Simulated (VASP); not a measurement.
Wanted: the native input for a VASP 6.6.1 run.

```
Task                   : single point
Functional             : PBE
Potentials or basis    : VASP PAW PBE potentials, release 64 (Co, Si)
Cutoff                 : 520 eV
k mesh                 : 12 × 12 × 5
Occupations            : gaussian, width 0.15 eV
Spin                   : no spin polarisation
Dipole correction      : no
Further INCAR settings : ALGO = Fast; EDIFF = 1e-07; NBANDS = 46
```

The structure of CoSi2 lies in POSCAR:

```
CoSi2
1.0
   -2.6799390577     -2.6799390577      0.0000000000
    2.6799390577     -2.6799390577      0.0000000000
   -0.4464778470      0.0000000000     10.7197562308
Co Si
4 8
Direct
    0.4843812500      0.5156187500      0.1875000000
   -0.0364437500      0.0364437500      0.4375000000
    0.4427312500      0.5572687500      0.6875000000
   -0.0780937500      0.0780937500      0.9375000000
    0.4947937500      0.0052062500      0.0625000000
   -0.0260312500      0.5260312500      0.3125000000
    0.4531437500      0.0468562500      0.5625000000
   -0.0676812500      0.5676812500      0.8125000000
    0.4739687500      0.0260312500      0.3125000000
   -0.0468562500      0.5468562500      0.5625000000
    0.4323187500      0.0676812500      0.8125000000
   -0.0052062500      0.5052062500      0.0625000000
```

This cell differs from its parent crystal: the part above a cut slid along it.

These files were run (other wordings do the same):

INCAR

```
PREC = Accurate
ENCUT = 520
EDIFF = 1E-7
ISMEAR = 0
SIGMA = 0.15
LREAL = False
LASPH = True
NELM = 60
ALGO = Fast
ISIF = 2
LWAVE = False
LCHARG = False
GGA = PE
NBANDS = 46
```

KPOINTS

```
regular mesh
0
Gamma
  12 12 5
```

Potentials or basis: VASP PAW PBE potentials, release 64 (Co, Si).

Run with:

```sh
$ cat potpaw_PBE.64/Co/POTCAR potpaw_PBE.64/Si/POTCAR > POTCAR
$ mpirun -np 1 vasp_std > vasp.out
```

Results of the run:

```json
{
  "Pressure": "1.9 GPa",
  "Largest force": "2.964 eV/Å",
  "Band gap on the k mesh": "zero (bands 34 and 35 overlap by 2.37 eV)"
}
```

Caveat: the cell differs from its parent crystal (the part above a cut slid along it); forces of over 1 eV/Å act on the atoms, so gaps and moduli don't describe the material at rest.

Wall time 36 min on 1 thread of Oxide Virtual Turin-like Processor (shared host), peak memory 0.95 GiB.
